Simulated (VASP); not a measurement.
# InSb (P4/mmm) in VASP: single point with r2SCAN

Aim: the single point of InSb with r2SCAN.

Everything below comes from runs of VASP 6.6.1. Logs are shortened: lines on timing, memory, paths and dates and some standing lists are left out, and cuts for length are marked.

## 1. The cell of the first run

Symmetry: P4/mmm, No. 123, tetragonal system. Conventional cell: a = 3.295 Å, b = 3.295 Å, c = 5.329 Å, α = 90.00°, β = 90.00°, γ = 90.00°. In (site symmetry 4/mmm) has 2 Sb at 2.66 Å and 4 In at 3.29 Å within 3.5 Å. Within 3.5 Å of Sb (site symmetry 4/mmm) lie 2 In at 2.66 Å and 4 Sb at 3.29 Å.

## 2. Single point, r2SCAN

POSCAR

```
InSb
1.0
    3.2945290176      0.0000000000      0.0000000000
    0.0000000000      3.2945290176      0.0000000000
    0.0000000000      0.0000000000      5.3286809275
In Sb
1 1
Direct
    0.0000000000      0.0000000000      0.0000000000
    0.0000000000      0.0000000000      0.5000000000
```

INCAR.step1

```
SYSTEM = InSb
PREC = Accurate ; ENCUT = 520
ISMEAR = 0 ; SIGMA = 0.15
LREAL = .False. ; LASPH = .True.
NELM = 80 ; NBANDS = 16
GGA = PE ; ALGO = Normal
EDIFF = 1E-4 ; LWAVE = .True.
LCHARG = .False.
```

INCAR.step2

```
SYSTEM = InSb
PREC = Accurate ; ENCUT = 520
EDIFF = 1E-6 ; ISMEAR = 0
SIGMA = 0.15 ; LREAL = .False.
LASPH = .True. ; NELM = 80
ALGO = Normal ; ISIF = 2
LWAVE = .False. ; LCHARG = .True.
METAGGA = R2SCAN ; LMIXTAU = .True.
LELF = .True. ; LVHAR = .True.
NBANDS = 16 ; ISTART = 1
```

KPOINTS

```
Automatic mesh
0
Gamma
  22 22 12
  0 0 0
```

Potentials or basis: VASP PAW PBE potentials, release 64 (In_d, Sb).

Launch:

```console
> cat potpaw_PBE.64/In_d/POTCAR potpaw_PBE.64/Sb/POTCAR > POTCAR
> cp INCAR.step1 INCAR
> mpirun -np 1 vasp_std > vasp.out
> cp INCAR.step2 INCAR
> mpirun -np 1 vasp_std > vasp.out
```

OUTCAR:

```text
SYSTEM = InSb
   PREC = Accurate
   ENCUT = 520
   EDIFF = 1E-6
   ISMEAR = 0
   LREAL = .False.
   LASPH = .True.
   NELM = 80
   ISIF = 2
   METAGGA = R2SCAN
   ISTART = 1

 ion  position               nearest neighbor table
   1  0.000  0.000  0.000-   2 2.66   2 2.66
   2  0.000  0.000  0.500-   1 2.66   1 2.66

  LATTYP: Found a simple tetragonal cell.
 ALAT       =     3.2945290176
 C/A-ratio  =     1.6174332959

  Lattice vectors:

 A1 = (   3.2945290176,   0.0000000000,   0.0000000000)
 A2 = (   0.0000000000,   3.2945290176,   0.0000000000)
 A3 = (   0.0000000000,   0.0000000000,   5.3286809275)

Analysis of symmetry for initial positions (statically):
=====================================================================
 Subroutine PRICEL returns:
 Original cell was already a primitive cell.

 Routine SETGRP: Setting up the symmetry group for a
 simple tetragonal supercell.

 Subroutine GETGRP returns: Found 16 space group operations
 (whereof 16 operations were pure point group operations)
 out of a pool of 16 trial point group operations.

The static configuration has the point symmetry D_4h.

Analysis of symmetry for dynamics (positions and initial velocities):
=====================================================================
 Subroutine PRICEL returns:
 Original cell was already a primitive cell.

 Routine SETGRP: Setting up the symmetry group for a
 simple tetragonal supercell.

 Subroutine GETGRP returns: Found 16 space group operations
 (whereof 16 operations were pure point group operations)
 out of a pool of 16 trial point group operations.

The dynamic configuration has the point symmetry D_4h.

 Subroutine INISYM returns: Found 16 space group operations
 (whereof 16 operations are pure point group operations),
 and found     1 'primitive' translations

----------------------------------------------------------------------------------------

                                     Primitive cell

  volume of cell :      57.8371

  direct lattice vectors                    reciprocal lattice vectors
     3.294529018  0.000000000  0.000000000     0.303533523  0.000000000  0.000000000
     0.000000000  3.294529018  0.000000000     0.000000000  0.303533523  0.000000000
     0.000000000  0.000000000  5.328680927     0.000000000  0.000000000  0.187663704

  length of vectors
     3.294529018  3.294529018  5.328680927     0.303533523  0.303533523  0.187663704

  position of ions in fractional coordinates (direct lattice)
     0.000000000  0.000000000  0.000000000
     0.000000000  0.000000000  0.500000000

  ion indices of the primitive-cell ions
   primitive index   ion index
                 1           1
                 2           2

----------------------------------------------------------------------------------------

 KPOINTS: Automatic mesh

Automatic generation of k-mesh.
 Grid dimensions read from file:
 generate k-points for:   22   22   12

 Generating k-lattice:

  Cartesian coordinates                     Fractional coordinates (reciprocal lattice)
     0.013796978  0.000000000  0.000000000     0.045454545  0.000000000  0.000000000
     0.000000000  0.013796978  0.000000000     0.000000000  0.045454545  0.000000000
     0.000000000  0.000000000  0.015638642     0.000000000  0.000000000  0.083333333

  Length of vectors
     0.013796978  0.013796978  0.015638642

  Shift w.r.t. Gamma in fractional coordinates (k-lattice)
     0.000000000  0.000000000  0.000000000

 Subroutine IBZKPT returns following result:
 ===========================================

 Found    546 irreducible k-points:

 Following reciprocal coordinates:
            Coordinates               Weight
  0.000000  0.000000  0.000000      1.000000
  0.045455  0.000000  0.000000      4.000000
  0.090909  0.000000  0.000000      4.000000
  0.136364  0.000000  0.000000      4.000000
  0.181818  0.000000  0.000000      4.000000
  0.227273  0.000000  0.000000      4.000000
[... 16 lines left out ...]
  0.500000  0.045455  0.000000      4.000000
  0.090909  0.090909  0.000000      4.000000
 [... further k-points ...]
   k-points           NKPTS =    546   k-points in BZ     NKDIM =    546   number of bands    NBANDS=     16
   number of dos      NEDOS =    301   number of ions     NIONS =      2
   total plane-waves  NPLWV =  31360
   dimension x,y,z NGX =    28 NGY =   28 NGZ =   40
   dimension x,y,z NGXF=    56 NGYF=   56 NGZF=   80
   ions per type =               1   1
   NGX,Y,Z   is equivalent  to a cutoff of  14.13, 14.13, 12.48 a.u.
   NGXF,Y,Z  is equivalent  to a cutoff of  28.26, 28.26, 24.96 a.u.
 SYSTEM =  InSb
   PREC   = accura    normal or accurate (medium, high low for compatibility)
   ISTART =      1    job   : 0-new  1-cont  2-samecut
   ICHARG =      0    charge: 1-file 2-atom 10-const
   ISPIN  =      1    spin polarized calculation?
   LNONCOLLINEAR =      F non collinear calculations
   LSORBIT =      F    spin-orbit coupling
   LASPH  =      T    aspherical Exc in radial PAW
   ENCUT  =  520.0 eV  38.22 Ry    6.18 a.u.   6.13  6.13  9.91*2*pi/ulx,y,z
   NELM   =     80;   NELMIN=  2; NELMDL=  0     # of ELM steps
   EDIFF  = 0.1E-05   stopping-criterion for ELM
   LREAL  =      F    real-space projection
[... 7 lines left out ...]
   TEBEG  =    0.0;   TEEND  =   0.0 temperature during run
   PSTRESS=    0.0 pullay stress
   NELECT =      18.0000    total number of electrons
   NUPDOWN=      -1.0000    fix difference up-down
   EMIN   =  10.00;   EMAX   =-10.00  energy-range for DOS
   EFERMI =   0.00;   METHOD = LEGACY
   ISMEAR =     0;   SIGMA  =   0.15  broadening in eV -4-tet -1-fermi 0-gaus
   EFERMI_NEDOS =   21; number of points for ismear=-14 and -15
   IALGO  =     38    algorithm
   IMIX   =      4    mixing-type and parameters
     AMIX     =   0.40;   BMIX     =  1.00
     AMIX_MAG =   1.60;   BMIX_MAG =  1.00
  volume/ion in A,a.u.               =      28.92       195.15
  Fermi-wavevector in a.u.,A,eV,Ry     =   1.109422  2.096504 16.746292  1.230818
  Thomas-Fermi vector in A             =   2.245962
   LORBIT       =      0    0 simple, 1 ext, 2 COOP (PROOUT), +10 PAW based schemes
   METAGGA = R2SCAN    functional components
   LHFCALC =     F    Hartree Fock is set to
   AEXX    =    0.0000 exact exchange contribution
   IVDW    =     0    specifies the selected vdW correction
   LEPSILON=     F    determine dielectric tensor
   LRPA    =     F    only Hartree local field effects (RPA)
 non-spin polarized calculation
 Gauss-broadening in eV      SIGMA  =   0.15
  energy-cutoff  :      520.00
  volume of cell :       57.84
 maximum number of plane-waves:      1592
 NGX is ok and might be reduce to    28

 number of electron      18.0000011 magnetization

 Free energy of the ion-electron system (eV)
  ---------------------------------------------------
  ext. energy  EPLUGINS =         0.00000000
  ---------------------------------------------------
  free energy    TOTEN  =       -47.53820986 eV

  energy without entropy =      -47.52563992  energy(sigma->0) =      -47.53192489

 E-fermi :   6.8724     XC(G=0): -10.2889

 val. band max:        6.8722701213   @ k =   0.1818   0.0455   0.5000
 cond. band min:       6.8747600840   @ k =   0.3636   0.2273   0.2500
 fundamental gap:      0.0024899627
 Fermi energy:         6.8724346379

 k-point     1 :       0.0000    0.0000    0.0000
  band No.  band energies     occupation
      1      -8.8941      2.00000
      2      -8.6788      2.00000
      3      -8.3881      2.00000
      4      -8.3881      2.00000
      5      -8.2629      2.00000
      6      -5.1421      2.00000
[... 8 lines left out ...]
     15      16.7956      0.00000
     16      18.6525      0.00000

 k-point     2 :       0.0455    0.0000    0.0000
  band No.  band energies     occupation
      1      -8.8915      2.00000
      2      -8.6739      2.00000
      3      -8.3911      2.00000
      4      -8.3879      2.00000
      5      -8.2651      2.00000
      6      -5.1156      2.00000
[... 8 lines left out ...]
     15      16.6157      0.00000
     16      17.9990      0.00000

 k-point     3 :       0.0909    0.0000    0.0000
  band No.  band energies     occupation
      1      -8.8841      2.00000
      2      -8.6594      2.00000
      3      -8.3999      2.00000
      4      -8.3872      2.00000
      5      -8.2716      2.00000
      6      -5.0361      2.00000
[... 8 lines left out ...]
     15      16.0030      0.00000
     16      17.7026      0.00000

 k-point     4 :       0.1364    0.0000    0.0000
  band No.  band energies     occupation
      1      -8.8731      2.00000
      2      -8.6362      2.00000
      3      -8.4137      2.00000
      4      -8.3860      2.00000
      5      -8.2820      2.00000
      6      -4.9048      2.00000
[... 8 lines left out ...]
     15      16.4689      0.00000
     16      17.7151      0.00000

 k-point     5 :       0.1818    0.0000    0.0000
  band No.  band energies     occupation
      1      -8.8599      2.00000
      2      -8.6055      2.00000
      3      -8.4313      2.00000
      4      -8.3846      2.00000
      5      -8.2952      2.00000
      6      -4.7237      2.00000
[... 8 lines left out ...]
     15      17.6854      0.00000
     16      17.8500      0.00000

 k-point     6 :       0.2273    0.0000    0.0000
  band No.  band energies     occupation
      1      -8.8460      2.00000
      2      -8.5696      2.00000
      3      -8.4511      2.00000
      4      -8.3829      2.00000
      5      -8.3102      2.00000
      6      -4.4967      2.00000
[... 8 lines left out ...]
     15      18.0498      0.00000
     16      18.8750      0.00000
[... 267 lines left out ...]
 k-point    21 :       0.4091    0.0455    0.0000
  band No.  band energies     occupation
      1      -8.7995      2.00000
      2      -8.5209      2.00000
      3      -8.4304      2.00000
      4      -8.3798      2.00000
      5      -8.3669      2.00000
      6      -3.3339      2.00000
[... 8 lines left out ...]
     15      17.3908      0.00000
     16      18.6642      0.00000

 k-point    22 :       0.4545    0.0455    0.0000
  band No.  band energies     occupation
      1      -8.7949      2.00000
      2      -8.5292      2.00000
      3      -8.4138      2.00000
      4      -8.3791      2.00000
      5      -8.3734      2.00000
      6      -3.1314      2.00000
[... 8 lines left out ...]
     15      17.4368      0.00000
     16      18.8387      0.00000

 k-point    23 :       0.5000    0.0455    0.0000
  band No.  band energies     occupation
      1      -8.7933      2.00000
      2      -8.5321      2.00000
      3      -8.4081      2.00000
      4      -8.3788      2.00000
      5      -8.3756      2.00000
      6      -3.0554      2.00000
[... 8 lines left out ...]
     15      17.5203      0.00000
     16      18.9042      0.00000

 k-point    24 :       0.0909    0.0909    0.0000
  band No.  band energies     occupation
      1      -8.8738      2.00000
      2      -8.6403      2.00000
      3      -8.3999      2.00000
      4      -8.3979      2.00000
      5      -8.2808      2.00000
      6      -4.9302      2.00000
[... 8 lines left out ...]
     15      15.7782      0.00000
     16      16.8207      0.00000

 [... further k-points ...]
[... 5 lines left out ...]
  --------------------------------------------------------------------------------------
  -------------------------------------------------------------------------------------
  Total       -1.6303781     -1.6303781      8.9642316      0.0000000      0.0000000      0.0000000
  in kB      -45.1640135    -45.1640135    248.3231789      0.0000000      0.0000000      0.0000000
  external PRESSURE =      52.6650507 kB  Pullay stress =       0.0000000 kB

 VOLUME and BASIS-vectors are now :
 -----------------------------------------------------------------------------
  energy-cutoff  :      520.00
  volume of cell :       57.84
      direct lattice vectors                 reciprocal lattice vectors
     3.294529018  0.000000000  0.000000000     0.303533523  0.000000000  0.000000000
     0.000000000  3.294529018  0.000000000     0.000000000  0.303533523  0.000000000
     0.000000000  0.000000000  5.328680927     0.000000000  0.000000000  0.187663704

 POSITION                                       TOTAL-FORCE (eV/Angst)
 -----------------------------------------------------------------------------------
      0.00000      0.00000      0.00000         0.000000      0.000000      0.000000
      0.00000      0.00000      2.66434         0.000000      0.000000      0.000000
 -----------------------------------------------------------------------------------
    total drift:                               -0.000000     -0.000000     -0.000000

  FREE ENERGIE OF THE ION-ELECTRON SYSTEM (eV)
  ---------------------------------------------------
  free  energy   TOTEN  =       -47.5382098578 eV

  energy  without entropy=      -47.5256399227  energy(sigma->0) =      -47.53192489
```

It took 13 min on 1 thread of Intel Xeon 6975P-C (Granite Rapids), shared host; peak memory 0.61 GiB.

What came out:

* Free energy: -47.5382 eV
* Pressure: 5.3 GPa
* Band gap on the k mesh: zero (bands 9 and 10 overlap by 5.05 eV)

Caveat: the stress differs along the axes, from -5 to 25 GPa; the PAW data sets were made with another functional, which shifts forces and pressure a little; spin-orbit coupling is left out, which moves the levels of the heavy elements.
